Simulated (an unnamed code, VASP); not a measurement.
# BRu4: VASP beside the unnamed code

The input INCAR:

```
SYSTEM = BRu4
PREC = Accurate
ENCUT = 520
EDIFF = 1E-7
ISMEAR = 0
SIGMA = 0.1
LREAL = .FALSE.
LASPH = .TRUE.
NELM = 100
ALGO = Fast
ISIF = 2
LWAVE = .FALSE.
LCHARG = .FALSE.
GGA = PE
NBANDS = 70
```

The input KPOINTS:

```
Automatic mesh
0
G
  4 4 4
  0 0 0
```

The input POSCAR:

```
BRu4
1.0
    5.1850961100      0.0000000000      0.0000000000
    0.0000000000      5.1850961100      0.0000000000
    0.0000000000      0.0000000000      5.1850961100
B Ru
2 8
Direct
    0.0000000000      0.0000000000      0.0000000000
    0.5000000000      0.5000000000      0.5000000000
    0.2019371200      0.2019371200      0.2019371200
    0.7980628800      0.7980628800      0.2019371200
    0.7980628800      0.2019371200      0.7980628800
    0.2019371200      0.7980628800      0.7980628800
    0.2019371200      0.2019371200      0.7980628800
    0.7980628800      0.7980628800      0.7980628800
    0.2019371200      0.7980628800      0.2019371200
    0.7980628800      0.2019371200      0.2019371200
```

Input for the unnamed code:

```yaml
crystal:
  lattice:
    - [5.18509611, 0.0, 0.0]
    - [0.0, 5.18509611, 0.0]
    - [0.0, 0.0, 5.18509611]
  atoms:
    - { symbol: B, position: [0.0, 0.0, 0.0] }
    - { symbol: B, position: [0.5, 0.5, 0.5] }
    - { symbol: Ru, position: [0.20193712, 0.20193712, 0.20193712] }
    - { symbol: Ru, position: [0.79806288, 0.79806288, 0.20193712] }
    - { symbol: Ru, position: [0.79806288, 0.20193712, 0.79806288] }
    - { symbol: Ru, position: [0.20193712, 0.79806288, 0.79806288] }
    - { symbol: Ru, position: [0.20193712, 0.20193712, 0.79806288] }
    - { symbol: Ru, position: [0.79806288, 0.79806288, 0.79806288] }
    - { symbol: Ru, position: [0.20193712, 0.79806288, 0.20193712] }
    - { symbol: Ru, position: [0.79806288, 0.20193712, 0.20193712] }
basis:
  ecutwfc: 420
kpoints:
  mp_grid: { grid: [4, 4, 4] }
hamiltonian:
  xc: pbe
scf:
  occupations: { method: gaussian, width: 0.1 }
  lower_state_search: "off"
output:
  forces: true
  stress: true
  eigenvalues: true
```

Alike in both runs: task single point; functional PBE; k mesh 4 × 4 × 4; occupations gaussian, width 0.1 eV; no spin polarisation.

|  | VASP | unnamed code |
| --- | --- | --- |
| version | VASP 6.6.1 | unnamed code |
| potentials or method | VASP PAW PBE potentials, release 64 (B, Ru_pv) | scalar-relativistic, plane waves, PAW |
| plane-wave cutoff (eV) | 520 | 420 |
| valence electrons in the cell | 118 | 134 |

```tsv
	VASP	unnamed code	unnamed code less VASP
gap on the k mesh at the Fermi level (eV)	none	none	-
rms of the force components (eV/Å)	11.064	10.531	-0.5332
```

Atom by atom the forces differ by 0.533 eV/Å (rms over components). A gap of «none» marks a metal or a gap that the smearing closes. The functional is the same, so the differences come from potentials, cutoffs and numerics. VASP's potentials hold 118 valence electrons a cell and the unnamed code's 134, so a difference there can come from the potentials and not from the codes.

Time and hardware:

- unnamed code: 8.5 s of wall time on 1 thread of an Intel Xeon at 2.7 GHz, started by `dft run input.yaml --threads 1 --pin off --max-ram 2560MiB --backend cpu --events-out ev --progress --plain --runs-dir out`.

Each run was timed once on a host shared with other jobs, which can slow it. A run may also have computed things that aren't shown. The unnamed code was a development build.
